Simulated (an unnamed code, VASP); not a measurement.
**Al2As3 in VASP and in the unnamed code**

```
CELL_PARAMETERS angstrom
4.06365 0.00000 0.00000
-2.03183 3.51923 0.00000
0.00000 0.00000 6.32238
ATOMIC_POSITIONS crystal
Al 0.33333 0.66667 0.24500
Al 0.66667 0.33333 0.75500
As 0.00000 0.00000 0.00000
As 0.33333 0.66667 0.64500
As 0.66667 0.33333 0.35500
```

Alike in both runs: task single point; functional PBE; k mesh 6 × 6 × 4; occupations gaussian, width 0.1 eV; no spin polarisation.

|  | VASP | unnamed code |
| --- | --- | --- |
| version | VASP 6.6.1 | unnamed code |
| potentials or method | VASP PAW PBE potentials, release 64 (Al, As) | scalar-relativistic, plane waves, PAW |
| plane-wave cutoff (eV) | 500 | 420 |
| valence electrons in the cell | 21 | 51 |

```csv
,VASP,unnamed code,unnamed code less VASP
gap on the k mesh at the Fermi level (eV),none,none,-
pressure (GPa),13.2,12.9,-0.26
"traceless stress, the component that is largest in VASP (GPa)",2.25,2.27,+0.020
rms of the force components (eV/Å),0.564,0.556,-0.0080
```

Atom by atom the forces differ by 0.008 eV/Å (rms over components). A gap of «none» marks a metal or a gap that the smearing closes. The functional is the same, so the differences come from potentials, cutoffs and numerics. VASP's potentials hold 21 valence electrons a cell and the unnamed code's 51, so a difference there can come from the potentials and not from the codes.

How long it took:

- unnamed code: 2.8 s of wall time on 1 thread of an Intel Xeon 6975P-C (Granite Rapids), started by `dft run input.yaml --threads 1 --pin off --max-ram 2560MiB --backend cpu --events-out ev --progress --plain --runs-dir out`.

Each run was timed once on a shared host, so it is rough. A time includes anything else that the run computed. The unnamed code was a development build. These times show the scale of the cost.
